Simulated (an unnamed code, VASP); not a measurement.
# Ru: VASP beside the unnamed code

INCAR

```
SYSTEM = Ru
PREC = Accurate
ENCUT = 520
EDIFF = 1E-6
ISMEAR = -5
SIGMA = 0.1
LREAL = .FALSE.
LASPH = .TRUE.
NELM = 100
ALGO = Normal
ISIF = 2
LWAVE = .FALSE.
LCHARG = .FALSE.
GGA = PE
IVDW = 13
NBANDS = 13
```

KPOINTS

```
regular mesh
0
G
  12 12 12
  0 0 0
```

The input POSCAR:

```
Ru
1.0
    0.0000000000      1.9150000000      1.9150000000
    1.9150000000      0.0000000000      1.9150000000
    1.9150000000      1.9150000000      0.0000000000
Ru
1
Direct
    0.0000000000      0.0000000000      0.0000000000
```

input.yaml

```yaml
crystal:
  lattice:
    - [0.0, 1.915, 1.915]
    - [1.915, 0.0, 1.915]
    - [1.915, 1.915, 0.0]
  atoms:
    - { symbol: Ru, position: [0.0, 0.0, 0.0] }
hamiltonian:
  xc: pbe
  pseudopotentials: { kind: paw, source: dft }
  dispersion: d4
kpoints:
  mp_grid: { grid: [12, 12, 12] }
scf:
  occupations: { method: tetrahedron }
  mixing: { preconditioner: resta }
output:
  forces: true
  stress: true
accuracy: medium
```

Alike in both runs: task single point; functional PBE; dispersion D4; k mesh 12 × 12 × 12; occupations tetrahedron; no spin polarisation.

|  | VASP | unnamed code |
| --- | --- | --- |
| version | VASP 6.6.1 | unnamed code |
| potentials or method | VASP PAW PBE potentials, release 64 (Ru_pv) | unnamed-code PAW earlier set |
| plane-wave cutoff (eV) | 520 | 660 |
| valence electrons in the cell | 14 | 16 |

```tsv
	VASP	unnamed code	unnamed code less VASP
gap on the k mesh at the Fermi level (eV)	none	none	-
pressure (GPa)	-10.1	-10.1	+0.08
```

A gap of «none» marks a metal or a gap that the smearing closes. VASP's potentials hold 14 valence electrons a cell and the unnamed code's 16, so a difference there can come from the potentials and not from the codes.

Run times:

|  | VASP | unnamed code |
| --- | --- | --- |
| wall time | not given | 1.9 s |
| run on | 1 core | 1 thread |
| processor | AMD EPYC 9R45 (Zen 5) | Intel Xeon Platinum 8259CL (Skylake/Cascade Lake) |
| launch command | `mpirun -np 1 vasp_std > vasp.out` | `dft run input.yaml --threads 1 --pin off --max-ram 2560MiB --backend cpu --events-out ev --progress --plain --runs-dir out` |

Each time is that of a single run on a shared host, so it is rough. A run may also have computed things that aren't shown. The unnamed code was a development build.
